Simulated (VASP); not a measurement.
# Na (P6_3/mmc) in VASP: notebook

The runs below take Na through single point, with PBE.

Everything below comes from runs of VASP 6.6.1. Logs are shortened: lines on timing, memory, paths and dates and some standing lists are left out, and cuts for length are marked.

## 1. The cell of the first run

It takes space group P6_3/mmc (No. 194, hexagonal). The conventional cell has a = 3.767 Å, b = 3.767 Å, c = 6.154 Å, α = 90.00°, β = 90.00°, γ = 120.00°. Na (site symmetry -6m2) has 12 Na at 3.77 Å within 4.9 Å.

This isn't the form of Na at room conditions, which is bcc.

## 2. Single point, PBE

File INCAR:

```
SYSTEM = Na
  PREC = Accurate
  ENCUT = 520
  EDIFF = 1E-6
  ISMEAR = -1
  SIGMA = 0.2241
  LREAL = Auto
  LASPH = .True.
  NELM = 80
  ALGO = Fast
  ISIF = 2
  LWAVE = .False.
  LCHARG = .False.
  GGA = PE
  NBANDS = 78
```

File KPOINTS:

```
Automatic mesh
0
Gamma
  2 2 2
  0.5 0.5 0.5
```

File POSCAR:

```
Na
1.0
   -5.6505014964      3.2623185600      6.1540000000
    0.0000000000     -6.5246371200      6.1540000000
    5.6505014964      3.2623185600      6.1540000000
Na
18
Direct
    0.5277777778      0.5277777778      0.1944444444
    0.8611111111      0.1944444444      0.1944444444
    0.1944444444      0.5277777778      0.5277777778
    0.1944444444      0.8611111111      0.1944444444
    0.5277777778      0.1944444444      0.5277777778
    0.8611111111      0.5277777778      0.8611111111
    0.8611111111      0.8611111111      0.5277777778
    0.1944444444      0.1944444444      0.8611111111
    0.5277777778      0.8611111111      0.8611111111
    0.4722222222      0.8055555556      0.4722222222
    0.8055555556      0.4722222222      0.4722222222
    0.1388888889      0.8055555556      0.8055555556
    0.1388888889      0.1388888889      0.4722222222
    0.4722222222      0.4722222222      0.8055555556
    0.8055555556      0.8055555556      0.1388888889
    0.8055555556      0.1388888889      0.8055555556
    0.1388888889      0.4722222222      0.1388888889
    0.4722222222      0.1388888889      0.1388888889
```

Potentials or basis: VASP PAW PBE potentials, release 64 (Na_pv).

The run is started by

```sh
$ cat potpaw_PBE.64/Na_pv/POTCAR > POTCAR
$ mpirun -np 1 vasp_std > vasp.out
```

OUTCAR:

```text
SYSTEM = Na
   PREC = Accurate
   ENCUT = 520
   EDIFF = 1E-6
   ISMEAR = -1
   LREAL = Auto
   LASPH = .True.
   NELM = 80
   ISIF = 2
   GGA = PE

 ion  position               nearest neighbor table
   1  0.528  0.528  0.194-
   2  0.861  0.194  0.194-
   3  0.194  0.528  0.528-
   4  0.194  0.861  0.194-
   5  0.528  0.194  0.528-
   6  0.861  0.528  0.861-
[... 10 lines left out ...]
  17  0.139  0.472  0.139-
  18  0.472  0.139  0.139-

  LATTYP: Found a trigonal (rhomboedric) cell.
 ALAT       =     8.9689801844
 COS(alpha) =     0.2061876429

  Lattice vectors:

 A1 = (  -5.6505014964,   3.2623185600,   6.1540000000)
 A2 = (   0.0000000000,  -6.5246371200,   6.1540000000)
 A3 = (   5.6505014964,   3.2623185600,   6.1540000000)

Analysis of symmetry for initial positions (statically):
=====================================================================
 Subroutine PRICEL returns following result:

  LATTYP: Found a hexagonal cell.
 ALAT       =     3.7670009978
 C/A-ratio  =     1.6336603056

  Lattice vectors:

 A1 = (   3.7670009978,  -0.0000000003,  -0.0000000006)
 A2 = (  -1.8835004992,   3.2623185607,   0.0000000000)
 A3 = (   0.0000000000,   0.0000000000,   6.1540000012)

   9 primitive cells build up your supercell.

 Routine SETGRP: Setting up the symmetry group for a
 trigonal (rhombohedral) supercell.

 Subroutine GETGRP returns: Found 12 space group operations
 (whereof 12 operations were pure point group operations)
 out of a pool of 12 trial point group operations.

The static configuration has the point symmetry D_3d.

Analysis of symmetry for dynamics (positions and initial velocities):
=====================================================================
 Subroutine PRICEL returns following result:

  LATTYP: Found a hexagonal cell.
 ALAT       =     3.7670009978
 C/A-ratio  =     1.6336603056

  Lattice vectors:

 A1 = (   3.7670009978,  -0.0000000003,  -0.0000000006)
 A2 = (  -1.8835004992,   3.2623185607,   0.0000000000)
 A3 = (   0.0000000000,   0.0000000000,   6.1540000012)

   9 primitive cells build up your supercell.

 Routine SETGRP: Setting up the symmetry group for a
 trigonal (rhombohedral) supercell.

 Subroutine GETGRP returns: Found 12 space group operations
 (whereof 12 operations were pure point group operations)
 out of a pool of 12 trial point group operations.

The dynamic configuration has the point symmetry D_3d.

 Subroutine INISYM returns: Found 12 space group operations
 (whereof 12 operations are pure point group operations),
 and found     9 'primitive' translations

----------------------------------------------------------------------------------------

                                     Primitive cell

  volume of cell :      75.6275

  direct lattice vectors                    reciprocal lattice vectors
     3.767000998 -0.000000000 -0.000000001     0.265463163  0.153265229 -0.000000000
    -1.883500499  3.262318561  0.000000000     0.000000000  0.306530457 -0.000000000
     0.000000000  0.000000000  6.154000001     0.000000000  0.000000000  0.162495938

  length of vectors
     3.767000998  3.767000998  6.154000001     0.306530457  0.306530457  0.162495938

  position of ions in fractional coordinates (direct lattice)
     0.333333333  0.666666667  0.250000000
     0.666666667  0.333333333  0.750000000

  ion indices of the primitive-cell ions
   primitive index   ion index
                 1           1
                 2          14

----------------------------------------------------------------------------------------

 KPOINTS: Automatic mesh

Automatic generation of k-mesh.
 Grid dimensions read from file:
 generate k-points for:    2    2    2

 Generating k-lattice:

  Cartesian coordinates                     Fractional coordinates (reciprocal lattice)
    -0.044243861  0.025544205  0.027082656     0.500000000  0.000000000  0.000000000
     0.000000000 -0.051088410  0.027082656     0.000000000  0.500000000  0.000000000
     0.044243861  0.025544205  0.027082656     0.000000000  0.000000000  0.500000000

  Length of vectors
     0.057822970  0.057822970  0.057822970

  Shift w.r.t. Gamma in fractional coordinates (k-lattice)
     0.500000000  0.500000000  0.500000000

 Subroutine IBZKPT returns following result:
 ===========================================

 Found      2 irreducible k-points:

 Following reciprocal coordinates:
            Coordinates               Weight
  0.250000  0.250000  0.250000      2.000000
 -0.250000  0.250000  0.250000      6.000000
   k-points           NKPTS =      2   k-points in BZ     NKDIM =      2   number of bands    NBANDS=     78
   number of dos      NEDOS =    301   number of ions     NIONS =     18
   total plane-waves  NPLWV = 343000
   dimension x,y,z NGX =    70 NGY =   70 NGZ =   70
   dimension x,y,z NGXF=   140 NGYF=  140 NGZF=  140
   ions per type =              18
   NGX,Y,Z   is equivalent  to a cutoff of  12.97, 12.97, 12.97 a.u.
   NGXF,Y,Z  is equivalent  to a cutoff of  25.95, 25.95, 25.95 a.u.
 SYSTEM =  Na
   PREC   = accura    normal or accurate (medium, high low for compatibility)
   ISTART =      0    job   : 0-new  1-cont  2-samecut
   ICHARG =      2    charge: 1-file 2-atom 10-const
   ISPIN  =      1    spin polarized calculation?
   LNONCOLLINEAR =      F non collinear calculations
   LSORBIT =      F    spin-orbit coupling
   LASPH  =      T    aspherical Exc in radial PAW
   ENCUT  =  520.0 eV  38.22 Ry    6.18 a.u.  16.68 16.68 16.68*2*pi/ulx,y,z
   NELM   =     80;   NELMIN=  2; NELMDL= -5     # of ELM steps
   EDIFF  = 0.1E-05   stopping-criterion for ELM
   LREAL  =      T    real-space projection
   EDIFFG = 0.1E-04   stopping-criterion for IOM
   NSW    =      0    number of steps for IOM
   IBRION =     -1    ionic relax: 0-MD 1-quasi-New 2-CG
   NFREE  =      0    steps in history (QN), initial steepest desc. (CG)
   ISIF   =      2    stress and relaxation
   ISYM   =      2    0-nonsym 1-usesym 2-fastsym
   POTIM  = 0.5000    time-step for ionic-motion
   TEBEG  =    0.0;   TEEND  =   0.0 temperature during run
   PSTRESS=    0.0 pullay stress
   NELECT =     126.0000    total number of electrons
   NUPDOWN=      -1.0000    fix difference up-down
   EMIN   =  10.00;   EMAX   =-10.00  energy-range for DOS
   EFERMI =   0.00;   METHOD = LEGACY
   ISMEAR =    -1;   SIGMA  =   0.22  broadening in eV -4-tet -1-fermi 0-gaus
   EFERMI_NEDOS =   21; number of points for ismear=-14 and -15
   IALGO  =     68    algorithm
   IMIX   =      4    mixing-type and parameters
     AMIX     =   0.40;   BMIX     =  1.00
     AMIX_MAG =   1.60;   BMIX_MAG =  1.00
  volume/ion in A,a.u.               =      37.81       255.18
  Fermi-wavevector in a.u.,A,eV,Ry     =   0.933020  1.763152 11.844231  0.870526
  Thomas-Fermi vector in A             =   2.059678
   LORBIT       =      0    0 simple, 1 ext, 2 COOP (PROOUT), +10 PAW based schemes
   GGA     = PE    functional components
   LHFCALC =     F    Hartree Fock is set to
   AEXX    =    0.0000 exact exchange contribution
   IVDW    =     0    specifies the selected vdW correction
   LEPSILON=     F    determine dielectric tensor
   LRPA    =     F    only Hartree local field effects (RPA)
 non-spin polarized calculation
 RMM-DIIS sequential band-by-band and
  energy-cutoff  :      520.00
  volume of cell :      680.65
 maximum number of plane-waves:     18322
 NGX is ok and might be reduce to    70

 number of electron     126.0000011 magnetization

 Free energy of the ion-electron system (eV)
  ---------------------------------------------------
  ext. energy  EPLUGINS =         0.00000000
  ---------------------------------------------------
  free energy    TOTEN  =       -23.99906436 eV

  energy without entropy =      -22.27346238  energy(sigma->0) =      -23.13626337

 E-fermi :   0.3100     XC(G=0):  -6.4506

 val. band max:       -0.0272594198   @ k =   0.2500   0.2500   0.2500
 cond. band min:       0.4489135242   @ k =  -0.2500   0.2500   0.2500
 fundamental gap:      0.4761729440
 Fermi energy:         0.3099745988

 k-point     1 :       0.2500    0.2500    0.2500
  band No.  band energies     occupation
      1     -24.6683      2.00000
      2     -24.6671      2.00000
      3     -24.6671      2.00000
      4     -24.6671      2.00000
      5     -24.6653      2.00000
      6     -24.6653      2.00000
[... 67 lines left out ...]
     74       1.9645      0.00124
     75       2.9349      0.00002

 k-point     2 :      -0.2500    0.2500    0.2500
  band No.  band energies     occupation
      1     -24.6718      2.00000
      2     -24.6698      2.00000
      3     -24.6691      2.00000
      4     -24.6691      2.00000
      5     -24.6678      2.00000
      6     -24.6678      2.00000
[... 67 lines left out ...]
     74       2.6829      0.00005
     75       2.7834      0.00003
 [bands above 75 left out]

------------------------ aborting loop because EDIFF is reached ----------------------------------------

  FORCE on cell =-STRESS in cart. coord.  units (eV):
  Direction    XX          YY          ZZ          XY          YZ          ZX
  --------------------------------------------------------------------------------------
  -------------------------------------------------------------------------------------
  Total        0.5130815      0.5130815     -0.7239005      0.0000000      0.0000000      0.0000000
  in kB        1.2077439      1.2077439     -1.7039911      0.0000000      0.0000000      0.0000000
  external PRESSURE =       0.2371655 kB  Pullay stress =       0.0000000 kB

 VOLUME and BASIS-vectors are now :
 -----------------------------------------------------------------------------
  energy-cutoff  :      520.00
  volume of cell :      680.65
      direct lattice vectors                 reciprocal lattice vectors
    -5.650501496  3.262318560  6.154000000    -0.088487721  0.051088410  0.054165313
     0.000000000 -6.524637120  6.154000000     0.000000000 -0.102176819  0.054165313
     5.650501496  3.262318560  6.154000000     0.088487721  0.051088410  0.054165313

 POSITION                                       TOTAL-FORCE (eV/Angst)
 -----------------------------------------------------------------------------------
     -1.88350     -1.08744      7.69250         0.000000      0.000000     -0.000239
     -3.76700      2.17488      7.69250         0.000000     -0.000000     -0.000239
      1.88350     -1.08744      7.69250         0.000000      0.000000     -0.000239
      0.00000     -4.34976      7.69250         0.000000      0.000000     -0.000239
      0.00000      2.17488      7.69250         0.000000      0.000000     -0.000239
      0.00000      2.17488     13.84650        -0.000000     -0.000000     -0.000239
[... 10 lines left out ...]
      0.00000     -2.17488      4.61550        -0.000000     -0.000000      0.000239
     -1.88350      1.08744      4.61550         0.000000     -0.000000      0.000239
 -----------------------------------------------------------------------------------
    total drift:                                0.000000      0.000000      0.000000

  FREE ENERGIE OF THE ION-ELECTRON SYSTEM (eV)
  ---------------------------------------------------
  free  energy   TOTEN  =       -23.9990643585 eV

  energy  without entropy=      -22.2734623806  energy(sigma->0) =      -23.13626337
```

It took 2.2 min on 1 thread of AMD EPYC 9R45 (Zen 5), shared host; peak memory 0.6 GiB.

Results:

* Free energy: -23.9991 eV
* Pressure: 0.0 GPa
* Band gap on the k mesh: zero (bands 63 and 64 overlap by 0.48 eV)

Levels at points of the mesh, in eV from the Fermi level:
| k point | band 61 | band 62 | band 63 | band 64 | band 65 | band 66 |
| --- | --- | --- | --- | --- | --- | --- |
| (0.25, 0.25, 0.25) | -0.99 | -0.99 | -0.34 | -0.34 | -0.34 | 1.49 |

Caveat: the k points lie up to 0.36 Å⁻¹ apart.

## 3. Single point, PBE

File INCAR:

```
SYSTEM = Na
PREC     = Accurate       ! precision mode
ENCUT    = 520            ! plane-wave cutoff, eV
EDIFF    = 1E-7           ! SCF threshold, eV
ISMEAR   = 0              ! smearing method
SIGMA    = 0.1            ! smearing width, eV
LREAL    = Auto         
LASPH    = .True.         ! aspherical terms in the spheres
NELM     = 80             ! most SCF steps
ALGO     = Fast           ! electronic algorithm
ISIF     = 2              ! what is computed and relaxed
LWAVE    = .False.        ! write WAVECAR
LCHARG   = .False.        ! write CHGCAR
GGA      = PE             ! functional
ISYM     = 0            
NBANDS   = 78             ! bands
```

KPOINTS is that of step 2.

POSCAR is that of step 2.

Potentials or basis: VASP PAW PBE potentials, release 64 (Na_pv).

The run is started by

```sh
$ cat potpaw_PBE.64/Na_pv/POTCAR > POTCAR
$ mpirun -np 1 vasp_std > vasp.out
```

Run time: 3.9 min. Hardware: 1 thread of AMD EPYC 9R45 (Zen 5), shared host; peak memory 0.68 GiB.

Results (log left out):

- Free energy: -23.0124 eV
- Pressure: -0.1 GPa
- Band gap on the k mesh: zero (bands 63 and 64 overlap by 0.48 eV)

Stress tensor (GPa, compression positive):
```
 0.05  0.00  0.00
 0.00  0.05  0.00
 0.00  0.00 -0.27
```

Levels at points of the mesh, in eV from the Fermi level:
| k point | band 57 | band 58 | band 59 | band 60 | band 61 | band 62 | band 63 | band 64 | band 65 | band 66 |
| --- | --- | --- | --- | --- | --- | --- | --- | --- | --- | --- |
| (0.25, 0.25, 0.25) | -1.77 | -1.77 | -1.13 | -1.11 | -1.11 | -1.11 | -0.46 | -0.46 | -0.46 | 1.37 |

Caveat: the k points lie up to 0.36 Å⁻¹ apart.

The gap in the log of VASP goes by the Fermi energy; the results here count the filled bands.